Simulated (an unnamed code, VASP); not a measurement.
**K: VASP beside the unnamed code**

Contents of INCAR:

```
SYSTEM = K
PREC = Accurate
ENCUT = 520
EDIFF = 1E-7
ISMEAR = 0
SIGMA = 0.1
LREAL = .False.
LASPH = .True.
NELM = 80
ALGO = Fast
ISIF = 2
LWAVE = .False.
LCHARG = .False.
GGA = PS
NBANDS = 16
```

Contents of KPOINTS:

```
regular mesh
0
Gamma
  10 10 6
  0 0 0
```

POSCAR

```
K
1.0
    2.3803592292     -3.9497927140     -0.0522760156
    2.2994070202      3.9010334670      0.0243857263
   -0.0446834846      0.0739777272      7.4669071279
K
2
Direct
    0.8187443946      0.1995782838      0.2507335059
    0.1812556054      0.8004217162      0.7492664941
```

Input for the unnamed code:

```yaml
crystal:
  lattice:
    - [2.3803592292, -3.949792714, -0.0522760156]
    - [2.2994070202, 3.901033467, 0.0243857263]
    - [-0.0446834846, 0.0739777272, 7.4669071279]
  atoms:
    - { symbol: K, position: [0.8187443946, 0.1995782838, 0.2507335059] }
    - { symbol: K, position: [0.1812556054, 0.8004217162, 0.7492664941] }
basis:
  ecutwfc: 420
kpoints:
  mp_grid: { grid: [10, 10, 6] }
hamiltonian:
  xc: pbesol
scf:
  occupations: { method: gaussian, width: 0.1 }
output:
  forces: true
  stress: true
  eigenvalues: true
  populations: true
```

Change from the starting cell: all atoms moved at random, cell strained at random.

Alike in both runs: task single point; functional PBEsol; k mesh 10 × 10 × 6; occupations gaussian, width 0.1 eV; no spin polarisation.

|  | VASP | unnamed code |
| --- | --- | --- |
| version | VASP 6.6.1 | unnamed code |
| potentials or method | VASP PAW PBE potentials, release 64 (K_sv), cutoff 520 eV | scalar-relativistic, plane waves, PAW |
| valence electrons in the cell | 18 | 18 |

```csv
,VASP,unnamed code,unnamed code less VASP
gap on the k mesh at the Fermi level (eV),none,none,-
pressure (GPa),0.1,0.1,+0.01
"traceless stress, the component that is largest in VASP (GPa)",0.07,0.07,0.000
rms of the force components (eV/Å),0.012,0.012,0.0000
```

VASP's potentials were made for PBE, not for PBEsol. Atom by atom the forces differ by 0.000 eV/Å (rms over components). A gap of «none» marks a metal or a gap that the smearing closes. The functional is the same, so the differences come from potentials, cutoffs and numerics.

How long it took:

|  | VASP | unnamed code |
| --- | --- | --- |
| wall time | not given | 24 s |
| run on | 1 core | 1 thread |
| processor | Intel Xeon Platinum 8375C (Ice Lake) | not recorded |
| launch command | `mpirun -np 1 vasp_std > vasp.out` | `dft run input.yaml --threads 1 --pin off --max-ram 1331MiB --backend cpu --events-out ev --progress --plain --runs-dir out` |

Each time is that of a single run on a shared host, so it is rough. A time includes anything else that the run computed. The unnamed code was a development build. These times show the scale of the cost.
